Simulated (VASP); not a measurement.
# Au (Fm-3m) in VASP: single point with HSE06

Aim: the single point of Au with HSE06.

Everything below comes from runs of VASP 6.6.1. Logs are shortened: lines on timing, memory, paths and dates and some standing lists are left out, and cuts for length are marked.

## (1) The cell of the first run

Symmetry: Fm-3m, No. 225, cubic system. The conventional cell has a = 4.105 Å, b = 4.105 Å, c = 4.105 Å, α = 90.00°, β = 90.00°, γ = 90.00°. Within 3.8 Å of Au (site symmetry m-3m) lie 12 Au at 2.90 Å.

## (2) Single point, HSE06

POSCAR reads:

```
Au
1.0
    0.0000000000      2.0523340000      2.0523340000
    2.0523340000      0.0000000000      2.0523340000
    2.0523340000      2.0523340000      0.0000000000
Au
1
Direct
    0.0000000000      0.0000000000      0.0000000000
```

INCAR.step1 reads:

```
  PREC = Accurate
  ENCUT = 400
  EDIFF = 1E-5
  ISMEAR = -1
  SIGMA = 0.1
  LREAL = F
  LASPH = T
  NELM = 120
  ALGO = Normal
  ISIF = 2
  LWAVE = T
  LCHARG = F
  GGA = PE
  NBANDS = 12
  GGA_COMPAT = F
```

INCAR.step2 reads:

```
  PREC = Accurate
  ENCUT = 400
  EDIFF = 1E-6
  ISMEAR = -1
  SIGMA = 0.1
  LREAL = F
  LASPH = T
  NELM = 120
  ALGO = Normal
  ISIF = 2
  LWAVE = F
  LCHARG = F
  GGA = PE
  LHFCALC = T
  HFSCREEN = 0.2079
  PRECFOCK = Normal
  ISTART = 1
  NBANDS = 12
  GGA_COMPAT = F
```

KPOINTS reads:

```
Automatic mesh
0
Gamma
  5 5 5
```

Potentials or basis: VASP PAW PBE potentials, release 64 (Au).

On the command line:

```console
$ cat potpaw_PBE.64/Au/POTCAR > POTCAR
$ cp INCAR.step1 INCAR
$ mpirun -np 1 vasp_std > vasp.out
$ cp INCAR.step2 INCAR
$ mpirun -np 1 vasp_std > vasp.out
```

OUTCAR:

```text
PREC = Accurate
   ENCUT = 400
   EDIFF = 1E-6
   ISMEAR = -1
   LREAL = F
   LASPH = T
   NELM = 120
   ISIF = 2
   GGA = PE
   LHFCALC = T
   HFSCREEN = 0.2079
   PRECFOCK = Normal
   ISTART = 1

 ion  position               nearest neighbor table
   1  0.000  0.000  0.000-

  LATTYP: Found a face centered cubic cell.
 ALAT       =     4.1046680000

  Lattice vectors:

 A1 = (   0.0000000000,   2.0523340000,   2.0523340000)
 A2 = (   2.0523340000,   0.0000000000,   2.0523340000)
 A3 = (   2.0523340000,   2.0523340000,   0.0000000000)

Analysis of symmetry for initial positions (statically):
=====================================================================
 Subroutine PRICEL returns:
 Original cell was already a primitive cell.

 Routine SETGRP: Setting up the symmetry group for a
 face centered cubic supercell.

 Subroutine GETGRP returns: Found 48 space group operations
 (whereof 48 operations were pure point group operations)
 out of a pool of 48 trial point group operations.

The static configuration has the point symmetry O_h .

Analysis of symmetry for dynamics (positions and initial velocities):
=====================================================================
 Subroutine PRICEL returns:
 Original cell was already a primitive cell.

 Routine SETGRP: Setting up the symmetry group for a
 face centered cubic supercell.

 Subroutine GETGRP returns: Found 48 space group operations
 (whereof 48 operations were pure point group operations)
 out of a pool of 48 trial point group operations.

The dynamic configuration has the point symmetry O_h .

 Subroutine INISYM returns: Found 48 space group operations
 (whereof 48 operations are pure point group operations),
 and found     1 'primitive' translations

----------------------------------------------------------------------------------------

                                     Primitive cell

  volume of cell :      17.2892

  direct lattice vectors                    reciprocal lattice vectors
     0.000000000  2.052334000  2.052334000    -0.243625063  0.243625063  0.243625063
     2.052334000  0.000000000  2.052334000     0.243625063 -0.243625063  0.243625063
     2.052334000  2.052334000  0.000000000     0.243625063  0.243625063 -0.243625063

  length of vectors
     2.902438577  2.902438577  2.902438577     0.421970987  0.421970987  0.421970987

  position of ions in fractional coordinates (direct lattice)
     0.000000000  0.000000000  0.000000000

  ion indices of the primitive-cell ions
   primitive index   ion index
                 1           1

----------------------------------------------------------------------------------------

 KPOINTS: Automatic mesh

Automatic generation of k-mesh.
 Grid dimensions read from file:
 generate k-points for:    5    5    5

 Generating k-lattice:

  Cartesian coordinates                     Fractional coordinates (reciprocal lattice)
    -0.048725013  0.048725013  0.048725013     0.200000000  0.000000000  0.000000000
     0.048725013 -0.048725013  0.048725013     0.000000000  0.200000000  0.000000000
     0.048725013  0.048725013 -0.048725013     0.000000000  0.000000000  0.200000000

  Length of vectors
     0.084394197  0.084394197  0.084394197

  Shift w.r.t. Gamma in fractional coordinates (k-lattice)
     0.000000000  0.000000000  0.000000000

 Subroutine IBZKPT returns following result:
 ===========================================

 Found     10 irreducible k-points:

 Following reciprocal coordinates:
            Coordinates               Weight
  0.000000  0.000000  0.000000      1.000000
  0.200000  0.000000  0.000000      8.000000
  0.400000  0.000000  0.000000      8.000000
  0.200000  0.200000  0.000000      6.000000
  0.400000  0.200000  0.000000     24.000000
 -0.400000  0.200000  0.000000     24.000000
 -0.200000  0.200000  0.000000     12.000000
  0.400000  0.400000  0.000000      6.000000
 -0.400000  0.400000  0.000000     12.000000
 -0.400000  0.400000  0.200000     24.000000
   k-points           NKPTS =     10   k-points in BZ     NKDIM =    125   number of bands    NBANDS=     12
   number of dos      NEDOS =    301   number of ions     NIONS =      1
   total plane-waves  NPLWV =   8000
   dimension x,y,z NGX =    20 NGY =   20 NGZ =   20
   dimension x,y,z NGXF=    40 NGYF=   40 NGZF=   40
   ions per type =               1
   NGX,Y,Z   is equivalent  to a cutoff of  11.46, 11.46, 11.46 a.u.
   NGXF,Y,Z  is equivalent  to a cutoff of  22.91, 22.91, 22.91 a.u.
 SYSTEM =  unknown system
   PREC   = accura    normal or accurate (medium, high low for compatibility)
   ISTART =      1    job   : 0-new  1-cont  2-samecut
   ICHARG =      0    charge: 1-file 2-atom 10-const
   ISPIN  =      1    spin polarized calculation?
   LNONCOLLINEAR =      F non collinear calculations
   LSORBIT =      F    spin-orbit coupling
   LASPH  =      T    aspherical Exc in radial PAW
   ENCUT  =  400.0 eV  29.40 Ry    5.42 a.u.   4.73  4.73  4.73*2*pi/ulx,y,z
   NELM   =    120;   NELMIN=  2; NELMDL=  0     # of ELM steps
   EDIFF  = 0.1E-05   stopping-criterion for ELM
   LREAL  =      F    real-space projection
   EDIFFG = 0.1E-04   stopping-criterion for IOM
   NSW    =      0    number of steps for IOM
   IBRION =     -1    ionic relax: 0-MD 1-quasi-New 2-CG
   NFREE  =      0    steps in history (QN), initial steepest desc. (CG)
   ISIF   =      2    stress and relaxation
   ISYM   =      3    0-nonsym 1-usesym 2-fastsym
   POTIM  = 0.5000    time-step for ionic-motion
   TEBEG  =    0.0;   TEEND  =   0.0 temperature during run
   PSTRESS=    0.0 pullay stress
   NELECT =      11.0000    total number of electrons
   NUPDOWN=      -1.0000    fix difference up-down
   EMIN   =  10.00;   EMAX   =-10.00  energy-range for DOS
   EFERMI =   0.00;   METHOD = LEGACY
   ISMEAR =    -1;   SIGMA  =   0.10  broadening in eV -4-tet -1-fermi 0-gaus
   EFERMI_NEDOS =   21; number of points for ismear=-14 and -15
   IALGO  =     38    algorithm
   IMIX   =      1    mixing-type and parameters
     AMIX     =   0.40;   BMIX     =  1.00
     AMIX_MAG =   1.60;   BMIX_MAG =  1.00
  volume/ion in A,a.u.               =      17.29       116.67
  Fermi-wavevector in a.u.,A,eV,Ry     =   1.408038  2.660806 26.974514  1.982571
  Thomas-Fermi vector in A             =   2.530236
   LORBIT       =      0    0 simple, 1 ext, 2 COOP (PROOUT), +10 PAW based schemes
   GGA     = PE    functional components
   LHFCALC =     T    Hartree Fock is set to
   PRECFOCK=normal    Normal, Fast or Accurate (Low or Medium for compatibility)
   ENCUT4O =  -1.0   cutoff for four orbital integrals eV
   NKREDX  =     1    reduce k-point grid by
   NKREDY  =     1    reduce k-point grid by
   NKREDZ  =     1    reduce k-point grid by
   AEXX    =    0.2500 exact exchange contribution
   HFSCREEN=    0.2079 screening length (either q_TF or 0.3 A-1)
   HFSCREENC=   0.2079 screening length for correlation (either q_TF or 0.3 A-1)
   ENCUTFOCK=  -1.0 apply spherical cutoff to Coloumb kernel
   IVDW    =     0    specifies the selected vdW correction
   LEPSILON=     F    determine dielectric tensor
   LRPA    =     F    only Hartree local field effects (RPA)
 non-spin polarized calculation
  energy-cutoff  :      400.00
  volume of cell :       17.29
 maximum number of plane-waves:       331
  NGX = 16; NGY = 16; NGZ = 16

 number of electron      11.0000002 magnetization

 Free energy of the ion-electron system (eV)
  ---------------------------------------------------
  ext. energy  EPLUGINS =         0.00000000
  ---------------------------------------------------
  free energy    TOTEN  =        -3.56342761 eV

  energy without entropy =       -3.55661406  energy(sigma->0) =       -3.56002084

 E-fermi :   7.7912     XC(G=0): -10.2984

 val. band max:        7.7559406661   @ k =   0.4000   0.4000   0.0000
 cond. band min:      10.7504968640   @ k =  -0.4000   0.2000   0.0000
 fundamental gap:      2.9945561979
 Fermi energy:         7.7912381114

 k-point     1 :       0.0000    0.0000    0.0000
  band No.  band energies     occupation
      1      -1.7215      2.00000
      2       3.2518      2.00000
      3       3.2518      2.00000
      4       3.2518      2.00000
      5       4.7889      2.00000
      6       4.7889      2.00000
      7      24.5248      0.00000
      8      28.6336      0.00000
      9      28.6336      0.00000
     10      28.6336      0.00000
     11      33.3850      0.00000
     12      38.2473      0.00000

 k-point     2 :       0.2000    0.0000    0.0000
  band No.  band energies     occupation
      1      -0.3392      2.00000
      2       3.0666      2.00000
      3       3.5503      2.00000
      4       3.5503      2.00000
      5       4.8117      2.00000
      6       4.8117      2.00000
      7      23.0145      0.00000
      8      25.7142      0.00000
      9      29.9630      0.00000
     10      29.9630      0.00000
     11      32.0282      0.00000
     12      34.0195      0.00000

 k-point     3 :       0.4000    0.0000    0.0000
  band No.  band energies     occupation
      1       0.7029      2.00000
      2       3.2800      2.00000
      3       3.2800      2.00000
      4       5.8824      2.00000
      5       5.8824      2.00000
      6       6.1121      2.00000
      7      15.0092      0.00000
      8      24.2583      0.00000
      9      27.9681      0.00000
     10      27.9681      0.00000
     11      34.4208      0.00000
     12      34.4208      0.00000
[... 76 lines left out ...]
 k-point     9 :      -0.4000    0.4000    0.0000
  band No.  band energies     occupation
      1       1.2665      2.00000
      2       1.7738      2.00000
      3       4.7880      2.00000
      4       5.4017      2.00000
      5       6.2029      2.00000
      6      13.0012      0.00000
      7      14.4246      0.00000
      8      17.5076      0.00000
      9      21.6627      0.00000
     10      27.8767      0.00000
     11      32.4991      0.00000
     12      36.8320      0.00000

 k-point    10 :      -0.4000    0.4000    0.2000
  band No.  band energies     occupation
      1       2.0577      2.00000
      2       2.3135      2.00000
      3       3.1272      2.00000
      4       4.9919      2.00000
      5       6.0472      2.00000
      6      11.2835      0.00000
      7      16.8737      0.00000
      8      18.0226      0.00000
      9      21.0958      0.00000
     10      31.0784      0.00000
     11      31.6429      0.00000
     12      35.9943      0.00000

------------------------ aborting loop because EDIFF is reached ----------------------------------------

  FORCE on cell =-STRESS in cart. coord.  units (eV):
  Direction    XX          YY          ZZ          XY          YZ          ZX
  --------------------------------------------------------------------------------------
  -------------------------------------------------------------------------------------
  Total        0.1801296      0.1801296      0.1801296     -0.0000000      0.0000000      0.0000000
  in kB       16.6925058     16.6925058     16.6925058     -0.0000000      0.0000000      0.0000000
  external PRESSURE =      16.6925058 kB  Pullay stress =       0.0000000 kB

 VOLUME and BASIS-vectors are now :
 -----------------------------------------------------------------------------
  energy-cutoff  :      400.00
  volume of cell :       17.29
      direct lattice vectors                 reciprocal lattice vectors
     0.000000000  2.052334000  2.052334000    -0.243625063  0.243625063  0.243625063
     2.052334000  0.000000000  2.052334000     0.243625063 -0.243625063  0.243625063
     2.052334000  2.052334000  0.000000000     0.243625063  0.243625063 -0.243625063

 POSITION                                       TOTAL-FORCE (eV/Angst)
 -----------------------------------------------------------------------------------
      0.00000      0.00000      0.00000        -0.000000     -0.000000     -0.000000
 -----------------------------------------------------------------------------------
    total drift:                                0.000000      0.000000      0.000000

  FREE ENERGIE OF THE ION-ELECTRON SYSTEM (eV)
  ---------------------------------------------------
  free  energy   TOTEN  =        -3.5634276139 eV

  energy  without entropy=       -3.5566140649  energy(sigma->0) =       -3.56002084
```

It took 3.2 min on 1 thread of Intel Xeon (Emerald Rapids), shared host; peak memory 0.23 GiB.

What came out:

| Property | Result |
| --- | --- |
| Free energy | -3.5634 eV |
| Pressure | 1.7 GPa |
| Band gap on the k mesh | zero (an odd number of electrons rules out a gap without spin polarisation) |

Levels at points of the mesh, in eV from the Fermi level:
```csv
k point,band 2,band 3,band 4,band 5,band 6,band 7,band 8,band 9,band 10,band 11
"(0.00, 0.00, 0.00)",-4.54,-4.54,-4.54,-3.00,-3.00,16.73,20.84,20.84,20.84,25.59
```

Caveat: the k points lie up to 0.53 Å⁻¹ apart, too coarse for converged energies and pressures of a metal; the PAW data sets were made with another functional, which shifts forces and pressure a little; spin-orbit coupling is left out, which moves the levels of the heavy elements.

The gap in the log of VASP goes by the Fermi energy; the results here count the filled bands.